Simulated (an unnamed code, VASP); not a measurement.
# Ge2F3 in VASP and in the unnamed code

Contents of INCAR:

```
PREC = Accurate
ENCUT = 600
EDIFF = 1E-6
ISMEAR = 0
SIGMA = 0.1
LREAL = F
LASPH = T
NELM = 60
ALGO = Normal
ISIF = 3
LWAVE = F
LCHARG = F
GGA = PE
IBRION = 2
NSW = 90
EDIFFG = -0.04
```

File KPOINTS:

```
Automatic mesh
0
Gamma
  6 6 6
```

The input POSCAR:

```
Ge2F3
1.0
    1.6200148505      0.9353160100      7.5095905936
   -1.6200148505      0.9353160100      7.5095905936
    0.0000000000     -1.8706320200      7.5095905936
Ge F
2 3
Direct
    0.4000000000      0.4000000000      0.4000000000
    0.6000000000      0.6000000000      0.6000000000
    0.0000000000      0.0000000000      0.0000000000
    0.2095000000      0.2095000000      0.2095000000
    0.7905000000      0.7905000000      0.7905000000
```

Input for the unnamed code:

```yaml
crystal:
  lattice:
    - [1.6200148505, 0.93531601, 7.5095905936]
    - [-1.6200148505, 0.93531601, 7.5095905936]
    - [0.0, -1.87063202, 7.5095905936]
  atoms:
    - { symbol: Ge, position: [0.4, 0.4, 0.4] }
    - { symbol: Ge, position: [0.6, 0.6, 0.6] }
    - { symbol: F, position: [0.0, 0.0, 0.0] }
    - { symbol: F, position: [0.2095, 0.2095, 0.2095] }
    - { symbol: F, position: [0.7905, 0.7905, 0.7905] }
basis:
  ecutwfc: 420
kpoints:
  mp_grid: { grid: [6, 6, 6] }
hamiltonian:
  xc: pbe
scf:
  occupations: { method: gaussian, width: 0.1 }
  lower_state_search: "off"
output:
  forces: true
  stress: true
  eigenvalues: true
relax:
  adjacent_minimum: "off"
  f_tol: 0.04
  max_steps: 70
  cell: { stress_tol: 0.4 }
```

Alike in both runs: task relaxation of cell and atoms; functional PBE; k mesh 6 × 6 × 6; occupations gaussian, width 0.1 eV; no spin polarisation.

|  | VASP | unnamed code |
| --- | --- | --- |
| version | VASP 6.6.1 | unnamed code |
| potentials or method | VASP PAW PBE potentials, release 64 (Ge_d, F), cutoff 600 eV | scalar-relativistic, plane waves, PAW |
| valence electrons in the cell | 49 | 49 |

```csv
,VASP,unnamed code,unnamed code less VASP
"gap on the k mesh at the Fermi level, each at its own relaxed structure (eV)",none,none,-
relaxed volume (Å³/atom),16.10,16.18,+0.081
relaxed length of the cell vector where the two differ most in proportion (Å),9.010,9.400,+0.3904
```

A gap of «none» marks a metal or a gap that the smearing closes.

The k mesh is coarse, so the values compare programs but aren't converged. Noted on VASP's run: the volume moved by over 15 %.

Run times:

- unnamed code: 65 s of wall time on 1 thread of an Intel Xeon 6975P-C (Granite Rapids), started by `dft run input.yaml --threads 1 --pin off --max-ram 2560MiB --backend cpu --events-out ev --progress --plain --runs-dir out`.

Each run was timed once on a shared host, so it is rough. The unnamed code's time covers its whole relaxation, of 19 steps. The unnamed code was a development build.
